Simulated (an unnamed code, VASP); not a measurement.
## Two plane-wave programs on AlFe

```
CELL_PARAMETERS angstrom
2.60276 0.00000 0.00000
0.00000 2.60276 0.00000
0.00000 0.00000 2.85548
ATOMIC_POSITIONS crystal
Al 0.00000 0.00000 0.00000
Fe 0.50000 0.50000 0.50000
```

Alike in both runs: task single point; functional PBEsol; k mesh 18 × 18 × 18; occupations gaussian, width 0.15 eV; collinear spin.

|  | VASP | unnamed code |
| --- | --- | --- |
| version | VASP 6.6.1 | unnamed code |
| potentials or method | VASP PAW PBE potentials, release 64 (Al, Fe) | scalar-relativistic, plane waves, PAW |
| plane-wave cutoff (eV) | 520 | 520 |
| valence electrons in the cell | 11 | 19 |

The unnamed code gave:

```
gap on the k mesh at the Fermi level (eV)                     : none
net moment per atom (μB)                                      : 0.22
size of the moment on the site where the two differ most (μB) : 0.43
```

Estimate VASP's values.

gap on the k mesh at the Fermi level (eV): none; net moment per atom (μB): 0.21; size of the moment on the site where the two differ most (μB): 0.44.

VASP's potentials were made for PBE, not for PBEsol. Site moments also hang on the region over which each program counts them. A gap of «none» marks a metal or a gap that the smearing closes. VASP's potentials hold 11 valence electrons a cell and the unnamed code's 19, so a difference there can come from the potentials and not from the codes.

How long it took:

|  | VASP | unnamed code |
| --- | --- | --- |
| wall time | not given | 29 s |
| run on | 1 core | 1 thread |
| processor | Intel Xeon 6975P-C (Granite Rapids) | Arm Neoverse V2 |
| launch command | `mpirun -np 1 vasp_std > vasp.out` | `dft run input.yaml --threads 1 --pin off --max-ram 2048MiB --backend cpu --events-out ev --progress --plain --runs-dir out` |

Each run was timed once on a shared host, so it is rough. A time includes anything else that the run computed. The unnamed code was a development build.
